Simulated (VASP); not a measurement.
# Sc2Si3Se in VASP: further runs

The runs below take Sc2Si3Se through single point, with PBE.

Program: VASP 6.6.1. These are calculated values, not measurements. Logs are shortened: lines on timing, memory, paths and dates and some standing lists are left out, and cuts for length are marked.

## Step 1: The cell of the first run

It takes space group P6mm (No. 183, hexagonal). The conventional cell has a = 5.206 Å, b = 5.206 Å, c = 4.823 Å, α = 90.00°, β = 90.00°, γ = 120.00°. Within 3.7 Å of Sc (site symmetry 3m) lie 6 Si at 2.84 Å and 3 Sc at 3.01 Å and 3 Se at 3.01 Å. Within 3.6 Å of Si (site symmetry 2mm) lie 4 Si at 2.60 Å and 4 Sc at 2.84 Å and 4 Se at 3.53 to 3.57 Å. Within 4.0 Å of Se (site symmetry 6mm) lie 6 Sc at 3.01 Å and 12 Si at 3.53 to 3.57 Å.

The cell was generated, and may not be a known phase.

## Step 2: Single point, PBE

Contents of INCAR:

```
PREC = Accurate ; ENCUT = 520
EDIFF = 1E-7 ; ISMEAR = 0
SIGMA = 0.1 ; LREAL = F
LASPH = T ; NELM = 100
ALGO = Normal ; ISIF = 2
LWAVE = F ; LCHARG = F
GGA = PE ; NBANDS = 29
```

Contents of KPOINTS:

```
regular mesh
0
Gamma
  6 6 4
```

Contents of POSCAR:

```
Sc2Si3Se
1.0
    5.2058305767      0.0000000000      0.0000000000
   -2.6029152884      4.5083815272      0.0000000000
    0.0000000000      0.0000000000      4.8228980229
Sc Si Se
2 3 1
Direct
    0.6666666667      0.3333333333      0.4441931940
    0.3333333333      0.6666666667      0.4441931940
    0.0000000000      0.5000000000      0.9441139218
    0.5000000000      0.0000000000      0.9441139218
    0.5000000000      0.5000000000      0.9441139218
    0.0000000000      0.0000000000      0.4492667565
```

Potentials or basis: VASP PAW PBE potentials, release 64 (Sc_sv, Si, Se).

Command:

```sh
cat potpaw_PBE.64/Sc_sv/POTCAR potpaw_PBE.64/Si/POTCAR potpaw_PBE.64/Se/POTCAR > POTCAR
mpirun -np 1 vasp_std > vasp.out
```

OUTCAR:

```text
PREC = Accurate
   ENCUT = 520
   EDIFF = 1E-7
   ISMEAR = 0
   LREAL = F
   LASPH = T
   NELM = 100
   ISIF = 2
   GGA = PE

 ion  position               nearest neighbor table
   1  0.667  0.333  0.444-   3 2.84   4 2.84   5 2.84   3 2.84   4 2.84   5 2.84   2 3.01   2 3.01
                             2 3.01   6 3.01   6 3.01   6 3.01
   2  0.333  0.667  0.444-   3 2.84   4 2.84   5 2.84   3 2.84   4 2.84   5 2.84   1 3.01   1 3.01
                             1 3.01   6 3.01   6 3.01   6 3.01
   3  0.000  0.500  0.944-   4 2.60   4 2.60   5 2.60   5 2.60   1 2.84   2 2.84   1 2.84   2 2.84

   4  0.500  0.000  0.944-   3 2.60   3 2.60   5 2.60   5 2.60   1 2.84   2 2.84   1 2.84   2 2.84

   5  0.500  0.500  0.944-   3 2.60   3 2.60   4 2.60   4 2.60   1 2.84   2 2.84   1 2.84   2 2.84

   6  0.000  0.000  0.449-   1 3.01   2 3.01   1 3.01   2 3.01   1 3.01   2 3.01

  LATTYP: Found a hexagonal cell.
 ALAT       =     5.2058305767
 C/A-ratio  =     0.9264416027

  Lattice vectors:

 A1 = (   5.2058305767,   0.0000000000,   0.0000000000)
 A2 = (  -2.6029152884,   4.5083815272,   0.0000000000)
 A3 = (   0.0000000000,   0.0000000000,   4.8228980229)

Analysis of symmetry for initial positions (statically):
=====================================================================
 Subroutine PRICEL returns:
 Original cell was already a primitive cell.

 Routine SETGRP: Setting up the symmetry group for a
 hexagonal supercell.

 Subroutine GETGRP returns: Found 12 space group operations
 (whereof 12 operations were pure point group operations)
 out of a pool of 24 trial point group operations.

The static configuration has the point symmetry C_6v.

Analysis of symmetry for dynamics (positions and initial velocities):
=====================================================================
 Subroutine PRICEL returns:
 Original cell was already a primitive cell.

 Routine SETGRP: Setting up the symmetry group for a
 hexagonal supercell.

 Subroutine GETGRP returns: Found 12 space group operations
 (whereof 12 operations were pure point group operations)
 out of a pool of 24 trial point group operations.

The dynamic configuration has the point symmetry C_6v.

 Subroutine INISYM returns: Found 12 space group operations
 (whereof 12 operations are pure point group operations),
 and found     1 'primitive' translations

----------------------------------------------------------------------------------------
[... 100 lines left out ...]
   NSW    =      0    number of steps for IOM
   IBRION =     -1    ionic relax: 0-MD 1-quasi-New 2-CG
   NFREE  =      0    steps in history (QN), initial steepest desc. (CG)
   ISIF   =      2    stress and relaxation
   ISYM   =      2    0-nonsym 1-usesym 2-fastsym
   POTIM  = 0.5000    time-step for ionic-motion
   TEBEG  =    0.0;   TEEND  =   0.0 temperature during run
   PSTRESS=    0.0 pullay stress
   NELECT =      40.0000    total number of electrons
   NUPDOWN=      -1.0000    fix difference up-down
   EMIN   =  10.00;   EMAX   =-10.00  energy-range for DOS
   EFERMI =   0.00;   METHOD = LEGACY
   ISMEAR =     0;   SIGMA  =   0.10  broadening in eV -4-tet -1-fermi 0-gaus
   EFERMI_NEDOS =   21; number of points for ismear=-14 and -15
   IALGO  =     38    algorithm
   IMIX   =      4    mixing-type and parameters
     AMIX     =   0.40;   BMIX     =  1.00
     AMIX_MAG =   1.60;   BMIX_MAG =  1.00
  volume/ion in A,a.u.               =      18.87       127.31
  Fermi-wavevector in a.u.,A,eV,Ry     =   1.157414  2.187195 18.226449  1.339606
  Thomas-Fermi vector in A             =   2.294025
   LORBIT       =      0    0 simple, 1 ext, 2 COOP (PROOUT), +10 PAW based schemes
   GGA     = PE    functional components
   LHFCALC =     F    Hartree Fock is set to
   AEXX    =    0.0000 exact exchange contribution
   IVDW    =     0    specifies the selected vdW correction
   LEPSILON=     F    determine dielectric tensor
   LRPA    =     F    only Hartree local field effects (RPA)
 non-spin polarized calculation
 Gauss-broadening in eV      SIGMA  =   0.10
  energy-cutoff  :      520.00
  volume of cell :      113.19
 maximum number of plane-waves:      3114
 NGX is ok and might be reduce to    40

 number of electron      40.0000002 magnetization

 Free energy of the ion-electron system (eV)
  ---------------------------------------------------
  ext. energy  EPLUGINS =         0.00000000
  ---------------------------------------------------
  free energy    TOTEN  =       -34.24760454 eV

  energy without entropy =      -34.21377121  energy(sigma->0) =      -34.23068787

 E-fermi :   5.9175     XC(G=0): -10.4195

 val. band max:        5.9138679470   @ k =   0.5000   0.0000   0.0000
 cond. band min:       5.9345409785   @ k =   0.1667   0.1667   0.0000
 fundamental gap:      0.0206730314
 Fermi energy:         5.9175288617

 k-point     1 :       0.0000    0.0000    0.0000
  band No.  band energies     occupation
      1     -43.2740      2.00000
      2     -43.1930      2.00000
      3     -22.0642      2.00000
      4     -22.0642      2.00000
      5     -21.9484      2.00000
      6     -21.8585      2.00000
[... 661 lines left out ...]
     28       9.6430      0.00000
     29       9.8883      0.00000

------------------------ aborting loop because EDIFF is reached ----------------------------------------

  FORCE on cell =-STRESS in cart. coord.  units (eV):
  Direction    XX          YY          ZZ          XY          YZ          ZX
  --------------------------------------------------------------------------------------
  -------------------------------------------------------------------------------------
  Total        0.0641316      0.0641316      0.1229342     -0.0000000      0.0000000      0.0000000
  in kB        0.9077454      0.9077454      1.7400614     -0.0000000      0.0000000      0.0000000
  external PRESSURE =       1.1851841 kB  Pullay stress =       0.0000000 kB

 VOLUME and BASIS-vectors are now :
 -----------------------------------------------------------------------------
  energy-cutoff  :      520.00
  volume of cell :      113.19
      direct lattice vectors                 reciprocal lattice vectors
     5.205830577  0.000000000  0.000000000     0.192092306  0.110904545  0.000000000
    -2.602915288  4.508381527  0.000000000     0.000000000  0.221809089  0.000000000
     0.000000000  0.000000000  4.822898023     0.000000000  0.000000000  0.207344214

 POSITION                                       TOTAL-FORCE (eV/Angst)
 -----------------------------------------------------------------------------------
      2.60292      1.50279      2.14230         0.000000     -0.000000     -0.002143
     -0.00000      3.00559      2.14230        -0.000000      0.000000     -0.002143
     -1.30146      2.25419      4.55337         0.000000     -0.000000      0.010186
      2.60292      0.00000      4.55337         0.000000     -0.000000      0.010186
      1.30146      2.25419      4.55337         0.000000     -0.000000      0.010186
      0.00000      0.00000      2.16677         0.000000     -0.000000     -0.026272
 -----------------------------------------------------------------------------------
    total drift:                                0.000000      0.000000      0.000073

  FREE ENERGIE OF THE ION-ELECTRON SYSTEM (eV)
  ---------------------------------------------------
  free  energy   TOTEN  =       -34.2476045355 eV

  energy  without entropy=      -34.2137712131  energy(sigma->0) =      -34.23068787
```

OSZICAR:

```text
N       E                     dE             d eps       ncg     rms          rms(c)
DAV:   1     0.488935828964E+03    0.48894E+03   -0.17724E+04  1218   0.132E+03
DAV:   2     0.125206362494E+02   -0.47642E+03   -0.46803E+03  1370   0.473E+02
DAV:   3    -0.350656375986E+02   -0.47586E+02   -0.45831E+02  2069   0.148E+02
DAV:   4    -0.370493124844E+02   -0.19837E+01   -0.18911E+01  2020   0.269E+01
DAV:   5    -0.371012066629E+02   -0.51894E-01   -0.51631E-01  2012   0.385E+00    0.119E+01
DAV:   6    -0.345286673481E+02    0.25725E+01   -0.14997E+01  1940   0.274E+01    0.495E+00
DAV:   7    -0.343306727663E+02    0.19799E+00   -0.17205E+00  2114   0.910E+00    0.343E+00
DAV:   8    -0.342532864269E+02    0.77386E-01   -0.32957E-01  1924   0.466E+00    0.712E-01
DAV:   9    -0.342473100736E+02    0.59764E-02   -0.30534E-02  2045   0.128E+00    0.225E-01
DAV:  10    -0.342475704789E+02   -0.26041E-03   -0.25856E-03  1820   0.311E-01    0.974E-02
DAV:  11    -0.342476133764E+02   -0.42897E-04   -0.68689E-04  1983   0.204E-01    0.495E-02
DAV:  12    -0.342476203397E+02   -0.69634E-05   -0.39560E-04  1892   0.170E-01    0.355E-02
DAV:  13    -0.342476040806E+02    0.16259E-04   -0.70405E-05  1959   0.598E-02    0.571E-03
DAV:  14    -0.342476044571E+02   -0.37654E-06   -0.21526E-06  1620   0.100E-02    0.223E-03
DAV:  15    -0.342476045355E+02   -0.78398E-07   -0.49151E-07  1548   0.543E-03
   1 F= -.34247605E+02 E0= -.34230688E+02  d E =-.338333E-01
```

Wall time 2.3 min (1 thread of Intel Xeon 8259CL, shared host); peak memory 0.26 GiB.

Results:

```yaml
Free_energy: -34.2476 eV
Pressure: 0.1 GPa
Largest_force: 0.026 eV/Å
Band_gap_on_the_k_mesh: zero (bands 20 and 21 overlap by 1.02 eV)
```

Forces in eV/Å, atoms in the order of the input:
```
Sc   0.000  0.000 -0.002
Sc   0.000  0.000 -0.002
Si   0.000  0.000  0.010
Si   0.000  0.000  0.010
Si   0.000  0.000  0.010
Se   0.000  0.000 -0.026
```

Levels at points of the mesh, in eV from the Fermi level:
| k point | band 16 | band 17 | band 18 | band 19 | band 20 | band 21 | band 22 | band 23 | band 24 | band 25 |
| --- | --- | --- | --- | --- | --- | --- | --- | --- | --- | --- |
| (0.00, 0.00, 0.00) | -3.74 | -0.96 | -0.96 | -0.46 | -0.46 | 0.20 | 0.30 | 1.80 | 1.80 | 1.82 |
| (0.50, 0.00, 0.00) | -2.43 | -2.14 | -1.37 | -0.33 | 0.00 | 0.94 | 1.01 | 1.54 | 2.51 | 2.68 |
| (0.00, 0.00, 0.50) | -3.50 | -2.33 | -2.33 | -1.93 | -0.39 | -0.39 | 0.89 | 0.98 | 3.07 | 3.07 |
| (0.50, 0.00, 0.50) | -2.40 | -1.00 | -0.24 | -0.24 | 0.36 | 0.68 | 0.74 | 1.81 | 2.01 | 2.44 |

## Step 3: Single point, PBE

Contents of INCAR:

```
SYSTEM = Sc2Si3Se
PREC     = Accurate       ! precision mode
ENCUT    = 520            ! plane-wave cutoff, eV
EDIFF    = 1E-6           ! SCF threshold, eV
ISMEAR   = 0              ! smearing method
SIGMA    = 0.1            ! smearing width, eV
LREAL    = .FALSE.        ! projectors in reciprocal space
LASPH    = .TRUE.         ! aspherical terms in the spheres
NELM     = 100            ! most SCF steps
ALGO     = Normal         ! electronic algorithm
ISIF     = 2              ! what is computed and relaxed
LWAVE    = .FALSE.        ! write WAVECAR
LCHARG   = .FALSE.        ! write CHGCAR
GGA      = PE             ! functional
NBANDS   = 29             ! bands
```

Contents of KPOINTS:

```
Automatic mesh
0
G
  12 12 8
  0 0 0
```

Contents of POSCAR:

```
Sc2Si3Se
1.0
    5.2010276631      0.0000000000      0.0000000000
   -2.6005138316      4.5042220820      0.0000000000
    0.0000000000      0.0000000000      4.8324993931
Sc Si Se
2 3 1
Direct
    0.6666666667      0.3333333333      0.0000000000
    0.3333333333      0.6666666667      0.0000000000
    0.0000000000      0.5000000000      0.5000000000
    0.5000000000      0.0000000000      0.5000000000
    0.5000000000      0.5000000000      0.5000000000
    0.0000000000      0.0000000000      0.0000000000
```

Potentials or basis: VASP PAW PBE potentials, release 64 (Sc_sv, Si, Se).

Command:

```sh
cat potpaw_PBE.64/Sc_sv/POTCAR potpaw_PBE.64/Si/POTCAR potpaw_PBE.64/Se/POTCAR > POTCAR
mpirun -np 1 vasp_std > vasp.out
```

Run time: 7.9 min. Hardware: 1 thread of Intel Xeon 8259CL, shared host; peak memory 0.43 GiB.

Results (log left out):

```yaml
Free_energy: -34.2505 eV
Pressure: 0.1 GPa
Band_gap_on_the_k_mesh: zero (bands 20 and 21 overlap by 1.16 eV)
```

Levels at points of the mesh, in eV from the Fermi level:
```
           k point  band 17  band 18  band 19  band 20  band 21  band 22  band 23  band 24
(0.00, 0.00, 0.00)    -0.99    -0.99    -0.52    -0.52     0.22     0.24     1.76     1.76
(0.50, 0.00, 0.00)    -2.19    -1.40    -0.36    -0.02     0.90     0.96     1.49     2.48
(0.00, 0.00, 0.50)    -2.39    -2.39    -1.93    -0.42    -0.42     0.84     0.95     3.01
(0.50, 0.00, 0.50)    -1.05    -0.27    -0.25     0.32     0.64     0.70     1.75     1.96
```

The gap in the log of VASP goes by the Fermi energy; the results here count the filled bands.